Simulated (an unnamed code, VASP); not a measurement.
## Two plane-wave programs on Ir

```
Ir
1.0
     0.00000    1.94850    1.91970
     1.91970    0.00000    1.91970
     1.91970    1.94850    0.00000
Ir
1
Direct
  0.00000 0.00000 0.00000
```

Change from the starting cell: strain +0.0150 x Voigt [0, 1, 0, 0, 0, 0], atoms carried along.

Alike in both runs: task single point; functional r2SCAN; k mesh 22 × 22 × 22; occupations gaussian, width 0.15 eV; no spin polarisation.

```csv
,VASP,unnamed code
version,VASP 6.6.1,unnamed code
potentials or method,"VASP PAW PBE potentials, release 64 (Ir_sv_GW)","scalar-relativistic, plane waves, PAW"
plane-wave cutoff (eV),620,500
valence electrons in the cell,17,17
```

VASP gave:

| Quantity | Value |
| --- | --- |
| gap on the k mesh at the Fermi level (eV) | none |
| pressure (GPa) | -4.8 |
| traceless stress, the component that is largest in VASP (GPa) | -3.63 |

Question: What did the unnamed code give for the same quantities?

Answer: gap on the k mesh at the Fermi level (eV): none; pressure (GPa): -3.9; traceless stress, the component that is largest in VASP (GPa): -3.63.

VASP's potentials were made for PBE, not for r2SCAN. A gap of «none» marks a metal or a gap that the smearing closes.

Spin-orbit coupling is off throughout.

How long it took:

- unnamed code: 25 s of wall time on 1 thread of an Intel Xeon Platinum 8259CL (Skylake/Cascade Lake), started by `dft run input.yaml --threads 1 --pin off --max-ram 2560MiB --backend cpu --events-out ev --progress --plain --runs-dir out`.

Each time is that of a single run on a host shared with other jobs, which can slow it. A time includes anything else that the run computed. The unnamed code was a development build. These times show the scale of the cost.
